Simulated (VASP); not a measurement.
K16H (a cell with a defect): single point with PBEsol

System: K16H (a cell with a defect).

```
K H
1.0
    10.46000    0.00000    0.00000
     0.00000   10.46000    0.00000
     0.00000    0.00000   10.46000
K H
16 1
Direct
  0.03175 0.97161 0.00001
  0.45004 0.97705 0.00004
  0.00976 0.53253 0.00019
  0.00505 0.99776 0.50020
  0.23900 0.26549 0.24875
  0.50351 0.49683 0.00026
  0.49119 0.01547 0.50011
  0.75874 0.23831 0.23262
  0.98387 0.50889 0.50007
  0.25478 0.74410 0.24683
  0.23910 0.26558 0.75151
  0.51148 0.49213 0.49997
  0.73869 0.76283 0.24709
  0.75866 0.23843 0.76762
  0.25497 0.74395 0.75319
  0.73864 0.76268 0.75312
  0.23468 0.81473 0.00019
```

* Program: VASP 6.6.1
* Task: single point
* Functional: PBEsol
* Potentials or basis: VASP PAW PBE potentials, release 64 (K_sv, H)
* Cutoff: 400 eV
* k mesh: 2 × 2 × 2
* Occupations: fermi-dirac, width 0.1 eV
* Spin: no spin polarisation

| Property | Result |
| --- | --- |
| Pressure | -0.1 GPa |
| Largest force | 0.036 eV/Å |
| Band gap on the k mesh | zero (an odd number of electrons rules out a gap without spin polarisation) |

Forces in eV/Å, atoms in the order of the input:
```
K    0.004  0.006  0.000
K    0.002  0.004  0.000
K   -0.022 -0.028  0.000
K    0.000  0.001  0.000
K    0.003  0.000  0.002
K   -0.001  0.000  0.000
K   -0.001 -0.006  0.000
K   -0.006 -0.004  0.004
K   -0.001 -0.003  0.000
K   -0.001  0.004 -0.009
K    0.003  0.001 -0.002
K    0.000  0.004  0.000
K    0.003 -0.002  0.000
K   -0.006 -0.004 -0.004
K   -0.002  0.005  0.012
K    0.003 -0.002  0.000
H    0.022  0.024 -0.002
```

Levels at points of the mesh, in eV from the Fermi level:
```tsv
k point	band 68	band 69	band 70	band 71	band 72	band 73	band 74	band 75	band 76	band 77
(0.00, 0.00, 0.00)	-0.62	-0.61	-0.61	-0.57	-0.19	0.52	0.53	0.55	0.56	0.56
(0.50, 0.00, 0.00)	-0.30	-0.29	-0.28	-0.27	-0.26	-0.25	-0.23	0.23	0.90	0.91
(0.00, 0.50, 0.00)	-0.29	-0.29	-0.27	-0.27	-0.26	-0.25	-0.24	0.26	0.90	0.91
(0.00, 0.00, 0.50)	-0.29	-0.29	-0.28	-0.27	-0.27	-0.26	-0.24	0.16	0.89	0.90
(0.50, 0.50, 0.00)	-1.29	-0.89	0.03	0.05	0.05	0.06	0.06	0.09	0.11	0.54
(0.00, 0.50, 0.50)	-1.32	-0.91	0.03	0.06	0.06	0.06	0.07	0.07	0.10	0.53
(0.50, 0.00, 0.50)	-1.31	-0.93	0.04	0.06	0.06	0.06	0.06	0.08	0.09	0.52
(0.50, 0.50, 0.50)	-0.97	-0.97	-0.95	-0.94	-0.91	-0.19	1.30	1.30	1.32	1.33
```

Wall time 12 min on 1 thread of Intel(R) Xeon(R) Platinum 8375C CPU @ 2.90GHz (Ice Lake) (shared host), peak memory 0.88 GiB.

Caveat: the PAW data sets were made with another functional, which shifts forces and pressure a little.
